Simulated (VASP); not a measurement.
# S (Fd-3m) in VASP: settings compared, part 2 of 2

VASP 6.6.1. Earlier steps stand in the parts before.

## 4. Single point, PBE

File INCAR:

```
PREC = Accurate ; ENCUT = 520
EDIFF = 1E-7 ; ISMEAR = -1
SIGMA = 0.05 ; LREAL = False
LASPH = True ; NELM = 100
ALGO = Normal ; ISIF = 2
LWAVE = False ; LCHARG = False
GGA = PE ; NBANDS = 13
```

File KPOINTS:

```
regular mesh
0
Gamma
  12 12 12
```

File POSCAR:

```
S
1.0
    0.0000000000      2.8960981135      2.8960981135
    2.8960981135      0.0000000000      2.8960981135
    2.8960981135      2.8960981135      0.0000000000
S
2
Direct
    0.0000000000      0.0000000000      0.0000000000
    0.2500000000      0.2500000000      0.2500000000
```

Potentials or basis: VASP PAW PBE potentials, release 64 (S).

Command:

```bash
cat potpaw_PBE.64/S/POTCAR > POTCAR
mpirun -np 1 vasp_std > vasp.out
```

OUTCAR:

```text
PREC = Accurate
   ENCUT = 520
   EDIFF = 1E-7
   ISMEAR = -1
   LREAL = False
   LASPH = True
   NELM = 100
   ISIF = 2
   GGA = PE

 ion  position               nearest neighbor table
   1  0.000  0.000  0.000-   2 2.51   2 2.51   2 2.51   2 2.51
   2  0.250  0.250  0.250-   1 2.51   1 2.51   1 2.51   1 2.51

  LATTYP: Found a face centered cubic cell.
 ALAT       =     5.7921962270

  Lattice vectors:

 A1 = (   0.0000000000,   2.8960981135,   2.8960981135)
[... 570 lines left out ...]

------------------------ aborting loop because EDIFF is reached ----------------------------------------

  FORCE on cell =-STRESS in cart. coord.  units (eV):
  Direction    XX          YY          ZZ          XY          YZ          ZX
  --------------------------------------------------------------------------------------
  -------------------------------------------------------------------------------------
  Total       -0.0222252     -0.0222252     -0.0222252      0.0000000      0.0000000     -0.0000000
  in kB       -0.7329717     -0.7329717     -0.7329717      0.0000000      0.0000000     -0.0000000
  external PRESSURE =      -0.7329717 kB  Pullay stress =       0.0000000 kB

 VOLUME and BASIS-vectors are now :
 -----------------------------------------------------------------------------
  energy-cutoff  :      520.00
  volume of cell :       48.58
      direct lattice vectors                 reciprocal lattice vectors
     0.000000000  2.896098113  2.896098113    -0.172646085  0.172646085  0.172646085
     2.896098113  0.000000000  2.896098113     0.172646085 -0.172646085  0.172646085
     2.896098113  2.896098113  0.000000000     0.172646085  0.172646085 -0.172646085

 POSITION                                       TOTAL-FORCE (eV/Angst)
 -----------------------------------------------------------------------------------
      0.00000      0.00000      0.00000        -0.000000     -0.000000     -0.000000
      1.44805      1.44805      1.44805         0.000000      0.000000      0.000000
 -----------------------------------------------------------------------------------
    total drift:                                0.000000     -0.000000      0.000000

  FREE ENERGIE OF THE ION-ELECTRON SYSTEM (eV)
  ---------------------------------------------------
  free  energy   TOTEN  =        -6.2534256260 eV

  energy  without entropy=       -6.2365821766  energy(sigma->0) =       -6.24500390
```

OSZICAR:

```text
N       E                     dE             d eps       ncg     rms          rms(c)
DAV:   1     0.419855747079E+02    0.41986E+02   -0.50289E+03  1872   0.758E+02
DAV:   2    -0.364771445959E+01   -0.45633E+02   -0.43391E+02  2638   0.135E+02
DAV:   3    -0.622884023969E+01   -0.25811E+01   -0.25492E+01  2457   0.312E+01
DAV:   4    -0.625712139242E+01   -0.28281E-01   -0.28269E-01  2333   0.406E+00
DAV:   5    -0.625764046415E+01   -0.51907E-03   -0.51903E-03  2507   0.538E-01    0.142E+01
DAV:   6    -0.625478783741E+01    0.28526E-02   -0.13531E-03  2340   0.293E-01    0.848E+00
DAV:   7    -0.625331378401E+01    0.14741E-02   -0.31003E-03  2417   0.421E-01    0.718E-02
DAV:   8    -0.625338978466E+01   -0.76001E-04   -0.17699E-04  2272   0.887E-02    0.335E-02
DAV:   9    -0.625342288962E+01   -0.33105E-04   -0.26412E-05  2307   0.342E-02    0.101E-02
DAV:  10    -0.625342510433E+01   -0.22147E-05   -0.16582E-06  2432   0.786E-03    0.278E-03
DAV:  11    -0.625342560443E+01   -0.50010E-06   -0.85527E-07  2197   0.553E-03    0.291E-03
DAV:  12    -0.625342562600E+01   -0.21564E-07   -0.72543E-09  1861   0.566E-04
   1 F= -.62534256E+01 E0= -.62450039E+01  d E =-.168434E-01
```

stdout:

```text
POSCAR found type information on POSCAR S
 POSCAR found :  1 types and       2 ions
 scaLAPACK will be used
 LDA part: xc-table for (Slater+PW92), standard interpolation
 POSCAR, INCAR and KPOINTS ok, starting setup
 FFT: planning ... GRIDC
 FFT: planning ... GRID_SOFT
 FFT: planning ... GRID
 WAVECAR not read
 entering main loop
```

It took 56 s on 1 thread of AMD EPYC 7R13, shared host; peak memory 0.15 GiB.

Results:

| Quantity | Value |
| --- | --- |
| Free energy | -6.2534 eV |
| Pressure | -0.1 GPa |
| Band gap on the k mesh | zero (bands 6 and 7 overlap by 1.15 eV) |

## 5. Single point, PBE (23.80 Å³/atom)

This run uses another cell than the first one, of 23.80 Å³/atom.

File INCAR:

```
PREC = Accurate
ENCUT = 520
EDIFF = 1E-6
ISMEAR = -1
SIGMA = 0.05
LREAL = False
LASPH = True
NELM = 80
ALGO = Normal
ISIF = 2
LWAVE = False
LCHARG = False
GGA = PE
NBANDS = 13
```

KPOINTS is that of step 4.

File POSCAR:

```
S
1.0
    0.0000000000      2.8766606276      2.8766606276
    2.8766606276      0.0000000000      2.8766606276
    2.8766606276      2.8766606276      0.0000000000
S
2
Direct
    0.0000000000      0.0000000000      0.0000000000
    0.2500000000      0.2500000000      0.2500000000
```

Potentials or basis: VASP PAW PBE potentials, release 64 (S).

Command:

```bash
cat potpaw_PBE.64/S/POTCAR > POTCAR
mpirun -np 1 vasp_std > vasp.out
```

OUTCAR:

```text
PREC = Accurate
   ENCUT = 520
   EDIFF = 1E-6
   ISMEAR = -1
   LREAL = False
   LASPH = True
   NELM = 80
   ISIF = 2
   GGA = PE

 ion  position               nearest neighbor table
   1  0.000  0.000  0.000-   2 2.49   2 2.49   2 2.49   2 2.49
   2  0.250  0.250  0.250-   1 2.49   1 2.49   1 2.49   1 2.49

  LATTYP: Found a face centered cubic cell.
 ALAT       =     5.7533212552

  Lattice vectors:

 A1 = (   0.0000000000,   2.8766606276,   2.8766606276)
 A2 = (   2.8766606276,   0.0000000000,   2.8766606276)
 A3 = (   2.8766606276,   2.8766606276,   0.0000000000)

Analysis of symmetry for initial positions (statically):
=====================================================================
 Subroutine PRICEL returns:
 Original cell was already a primitive cell.

 Routine SETGRP: Setting up the symmetry group for a
 face centered cubic supercell.

 Subroutine GETGRP returns: Found 48 space group operations
 (whereof 24 operations were pure point group operations)
 out of a pool of 48 trial point group operations.

The static configuration has the point symmetry T_d .
 The point group associated with its full space group is O_h .

Analysis of symmetry for dynamics (positions and initial velocities):
=====================================================================
 Subroutine PRICEL returns:
 Original cell was already a primitive cell.

 Routine SETGRP: Setting up the symmetry group for a
 face centered cubic supercell.

 Subroutine GETGRP returns: Found 48 space group operations
 (whereof 24 operations were pure point group operations)
 out of a pool of 48 trial point group operations.

The dynamic configuration has the point symmetry T_d .
 The point group associated with its full space group is O_h .

 Subroutine INISYM returns: Found 48 space group operations
 (whereof 24 operations are pure point group operations),
 and found     1 'primitive' translations

----------------------------------------------------------------------------------------

                                     Primitive cell

  volume of cell :      47.6097

  direct lattice vectors                    reciprocal lattice vectors
     0.000000000  2.876660628  2.876660628    -0.173812648  0.173812648  0.173812648
     2.876660628  0.000000000  2.876660628     0.173812648 -0.173812648  0.173812648
     2.876660628  2.876660628  0.000000000     0.173812648  0.173812648 -0.173812648

  length of vectors
     4.068212474  4.068212474  4.068212474     0.301052337  0.301052337  0.301052337

  position of ions in fractional coordinates (direct lattice)
     0.000000000  0.000000000  0.000000000
     0.250000000  0.250000000  0.250000000

  ion indices of the primitive-cell ions
   primitive index   ion index
                 1           1
                 2           2

----------------------------------------------------------------------------------------

 KPOINTS: regular mesh

Automatic generation of k-mesh.
 Grid dimensions read from file:
 generate k-points for:   12   12   12

 Generating k-lattice:

  Cartesian coordinates                     Fractional coordinates (reciprocal lattice)
    -0.014484387  0.014484387  0.014484387     0.083333333  0.000000000  0.000000000
     0.014484387 -0.014484387  0.014484387     0.000000000  0.083333333  0.000000000
     0.014484387  0.014484387 -0.014484387     0.000000000  0.000000000  0.083333333
[... 40 lines left out ...]
   number of dos      NEDOS =    301   number of ions     NIONS =      2
   total plane-waves  NPLWV =  27000
   dimension x,y,z NGX =    30 NGY =   30 NGZ =   30
   dimension x,y,z NGXF=    60 NGYF=   60 NGZF=   60
   ions per type =               2
   NGX,Y,Z   is equivalent  to a cutoff of  12.26, 12.26, 12.26 a.u.
   NGXF,Y,Z  is equivalent  to a cutoff of  24.52, 24.52, 24.52 a.u.
 SYSTEM =  unknown system
   PREC   = accura    normal or accurate (medium, high low for compatibility)
   ISTART =      0    job   : 0-new  1-cont  2-samecut
   ICHARG =      2    charge: 1-file 2-atom 10-const
   ISPIN  =      1    spin polarized calculation?
   LNONCOLLINEAR =      F non collinear calculations
   LSORBIT =      F    spin-orbit coupling
   LASPH  =      T    aspherical Exc in radial PAW
   ENCUT  =  520.0 eV  38.22 Ry    6.18 a.u.   7.56  7.56  7.56*2*pi/ulx,y,z
   NELM   =     80;   NELMIN=  2; NELMDL= -5     # of ELM steps
   EDIFF  = 0.1E-05   stopping-criterion for ELM
   LREAL  =      F    real-space projection
   EDIFFG = 0.1E-04   stopping-criterion for IOM
   NSW    =      0    number of steps for IOM
   IBRION =     -1    ionic relax: 0-MD 1-quasi-New 2-CG
   NFREE  =      0    steps in history (QN), initial steepest desc. (CG)
   ISIF   =      2    stress and relaxation
   ISYM   =      2    0-nonsym 1-usesym 2-fastsym
   POTIM  = 0.5000    time-step for ionic-motion
   TEBEG  =    0.0;   TEEND  =   0.0 temperature during run
   PSTRESS=    0.0 pullay stress
   NELECT =      12.0000    total number of electrons
   NUPDOWN=      -1.0000    fix difference up-down
   EMIN   =  10.00;   EMAX   =-10.00  energy-range for DOS
   EFERMI =   0.00;   METHOD = LEGACY
   ISMEAR =    -1;   SIGMA  =   0.05  broadening in eV -4-tet -1-fermi 0-gaus
   EFERMI_NEDOS =   21; number of points for ismear=-14 and -15
   IALGO  =     38    algorithm
   IMIX   =      4    mixing-type and parameters
     AMIX     =   0.40;   BMIX     =  1.00
     AMIX_MAG =   1.60;   BMIX_MAG =  1.00
  volume/ion in A,a.u.               =      23.80       160.64
  Fermi-wavevector in a.u.,A,eV,Ry     =   1.034118  1.954199 14.550061  1.069399
  Thomas-Fermi vector in A             =   2.168397
   LORBIT       =      0    0 simple, 1 ext, 2 COOP (PROOUT), +10 PAW based schemes
   GGA     = PE    functional components
   LHFCALC =     F    Hartree Fock is set to
   AEXX    =    0.0000 exact exchange contribution
   IVDW    =     0    specifies the selected vdW correction
   LEPSILON=     F    determine dielectric tensor
   LRPA    =     F    only Hartree local field effects (RPA)
 non-spin polarized calculation
  energy-cutoff  :      520.00
  volume of cell :       47.61
 maximum number of plane-waves:      1303
   NGX = 15   NGY = 15   NGZ = 15

 number of electron      11.9999999 magnetization

 Free energy of the ion-electron system (eV)
  ---------------------------------------------------
  ext. energy  EPLUGINS =         0.00000000
  ---------------------------------------------------
  free energy    TOTEN  =        -6.25091796 eV

  energy without entropy =       -6.23371949  energy(sigma->0) =       -6.24231872

 E-fermi :   3.6352     XC(G=0):  -8.7838

 val. band max:        3.6108269814   @ k =  -0.3333   0.2500   0.0833
 cond. band min:       3.6431551964   @ k =   0.3333   0.0000   0.0000
 fundamental gap:      0.0323282150
 Fermi energy:         3.6352142332

 k-point     1 :       0.0000    0.0000    0.0000
  band No.  band energies     occupation
      1     -12.2366      2.00000
      2      -5.3905      2.00000
      3      -0.2611      2.00000
      4      -0.2611      2.00000
      5      -0.2611      2.00000
      6       2.6878      2.00000
      7       2.6878      2.00000
      8       2.6878      2.00000
      9       9.2587      0.00000
     10      11.4678      0.00000
     11      11.4678      0.00000
     12      14.2011      0.00000
     13      14.2011      0.00000
[... 354 lines left out ...]
  band No.  band energies     occupation
      1     -10.7813      2.00000
      2      -8.4156      2.00000
      3      -2.0626      2.00000
      4      -1.2124      2.00000
      5       0.6435      2.00000
      6       3.7662      0.13571
      7       4.2695      0.00001
      8       5.4023      0.00000
      9      10.0712      0.00000
     10      11.4924      0.00000
     11      11.6948      0.00000
     12      13.6742      0.00000
     13      14.9245      0.00000

 [... further k-points ...]

------------------------ aborting loop because EDIFF is reached ----------------------------------------

  FORCE on cell =-STRESS in cart. coord.  units (eV):
  Direction    XX          YY          ZZ          XY          YZ          ZX
  --------------------------------------------------------------------------------------
  -------------------------------------------------------------------------------------
  Total        0.2481668      0.2481668      0.2481668      0.0000000      0.0000000      0.0000000
  in kB        8.3513832      8.3513832      8.3513832      0.0000000      0.0000000      0.0000000
  external PRESSURE =       8.3513832 kB  Pullay stress =       0.0000000 kB

 VOLUME and BASIS-vectors are now :
 -----------------------------------------------------------------------------
  energy-cutoff  :      520.00
  volume of cell :       47.61
      direct lattice vectors                 reciprocal lattice vectors
     0.000000000  2.876660628  2.876660628    -0.173812648  0.173812648  0.173812648
     2.876660628  0.000000000  2.876660628     0.173812648 -0.173812648  0.173812648
     2.876660628  2.876660628  0.000000000     0.173812648  0.173812648 -0.173812648

 POSITION                                       TOTAL-FORCE (eV/Angst)
 -----------------------------------------------------------------------------------
      0.00000      0.00000      0.00000         0.000000      0.000000      0.000000
      1.43833      1.43833      1.43833        -0.000000     -0.000000     -0.000000
 -----------------------------------------------------------------------------------
    total drift:                                0.000000     -0.000000      0.000000

  FREE ENERGIE OF THE ION-ELECTRON SYSTEM (eV)
  ---------------------------------------------------
  free  energy   TOTEN  =        -6.2509179633 eV

  energy  without entropy=       -6.2337194860  energy(sigma->0) =       -6.24231872
```

OSZICAR:

```text
N       E                     dE             d eps       ncg     rms          rms(c)
DAV:   1     0.412523082820E+02    0.41252E+02   -0.49837E+03  1872   0.758E+02
DAV:   2    -0.378074834197E+01   -0.45033E+02   -0.42726E+02  2682   0.134E+02
DAV:   3    -0.622878237141E+01   -0.24480E+01   -0.24160E+01  2442   0.304E+01
DAV:   4    -0.625506501839E+01   -0.26283E-01   -0.26272E-01  2349   0.392E+00
DAV:   5    -0.625555085605E+01   -0.48584E-03   -0.48580E-03  2497   0.515E-01    0.148E+01
DAV:   6    -0.625241642669E+01    0.31344E-02   -0.13772E-03  2262   0.291E-01    0.885E+00
DAV:   7    -0.625080529476E+01    0.16111E-02   -0.31936E-03  2377   0.422E-01    0.663E-02
DAV:   8    -0.625088083130E+01   -0.75537E-04   -0.18668E-04  2332   0.913E-02    0.335E-02
DAV:   9    -0.625091579536E+01   -0.34964E-04   -0.30341E-05  2282   0.371E-02    0.895E-03
DAV:  10    -0.625091731255E+01   -0.15172E-05   -0.11106E-06  2220   0.663E-03    0.224E-03
DAV:  11    -0.625091796330E+01   -0.65075E-06   -0.86247E-07  1771   0.553E-03
   1 F= -.62509180E+01 E0= -.62423187E+01  d E =-.171985E-01
```

Run time: 35 s. Hardware: 1 thread of Intel Xeon 8259CL, shared host; peak memory 0.18 GiB.

What came out:

```yaml
Free_energy: -6.2509 eV
Pressure: 0.8 GPa
Band_gap_on_the_k_mesh: zero (bands 6 and 7 overlap by 1.17 eV)
```

Levels at points of the mesh, in eV from the Fermi level:
```
           k point  band 3  band 4  band 5  band 6  band 7  band 8  band 9  band 10
(0.00, 0.00, 0.00)   -3.90   -3.90   -3.90   -0.95   -0.95   -0.95    5.62     7.83
(0.50, 0.00, 0.00)   -4.67   -4.67   -4.28    0.23    0.23    2.05    7.54     8.26
(0.50, 0.50, 0.00)   -5.54   -5.54   -2.00   -2.00    2.35    2.35    6.81     6.81
```

## 6. Single point, PBE (24.78 Å³/atom)

This run uses another cell than the first one, of 24.78 Å³/atom.

File INCAR:

```
SYSTEM = S
ALGO = Normal
EDIFF = 1E-6
ENCUT = 520
GGA = PE
ISIF = 2
ISMEAR = -1
LASPH = .True.
LCHARG = .True.
LELF = .True.
LREAL = .False.
LVHAR = .True.
LWAVE = .False.
NBANDS = 13
NELM = 100
PREC = Accurate
SIGMA = 0.05
```

File KPOINTS:

```
k-points
0
Gamma
  12 12 12
  0 0 0
```

File POSCAR:

```
S
1.0
    0.0000000000      2.9152781301      2.9152781301
    2.9152781301      0.0000000000      2.9152781301
    2.9152781301      2.9152781301      0.0000000000
S
2
Direct
    0.0000000000      0.0000000000      0.0000000000
    0.2500000000      0.2500000000      0.2500000000
```

Potentials or basis: VASP PAW PBE potentials, release 64 (S).

Command:

```bash
cat potpaw_PBE.64/S/POTCAR > POTCAR
mpirun -np 1 vasp_std > vasp.out
```

Wall time 30 s (1 thread of Intel Xeon 8259CL, shared host); peak memory 0.18 GiB.

It converged, with:

```yaml
Free_energy: -6.2506 eV
Pressure: -0.9 GPa
Band_gap_on_the_k_mesh: zero (bands 6 and 7 overlap by 1.12 eV)
```

Levels at points of the mesh, in eV from the Fermi level:
```csv
k point,band 3,band 4,band 5,band 6,band 7,band 8,band 9,band 10
"(0.00, 0.00, 0.00)",-3.73,-3.73,-3.73,-0.88,-0.88,-0.88,5.61,7.93
"(0.50, 0.00, 0.00)",-4.47,-4.47,-4.17,0.25,0.25,1.87,7.53,8.26
"(0.50, 0.50, 0.00)",-5.30,-5.30,-1.93,-1.93,2.21,2.21,6.79,6.79
```

## 7. Overview

| level | potentials or basis | cell | gap on the mesh (eV) | pressure (GPa) |
| --- | --- | --- | --- | --- |
| LDA | VASP PAW LDA potentials, release 64 (S) | a = 4.096 Å, angles 60.0°, 2 atoms | none | -3.7 |
| PBEsol | VASP PAW PBE potentials, release 64 (S) | a = 4.096 Å, angles 60.0°, 2 atoms | none | -2.5 |
| PBE | VASP PAW PBE potentials, release 64 (S) | a = 4.096 Å, angles 60.0°, 2 atoms | none | -0.1 |
| PBE | VASP PAW PBE potentials, release 64 (S) | a = 4.068 Å, angles 60.0°, 2 atoms | none | 0.8 |
| PBE | VASP PAW PBE potentials, release 64 (S) | a = 4.123 Å, angles 60.0°, 2 atoms | none | -0.9 |

Alike in all rows: task single point; no spin polarisation; k mesh 12 × 12 × 12; cutoff (eV) 520; smearing fermi-dirac 0.05 eV.

Caveats: the cell stands under tension (at least some runs); the PAW data sets were made with another functional, which shifts forces and pressure a little (at least some runs).

Total energies depend on the potentials used, so only differences within one code and one set of settings carry meaning.
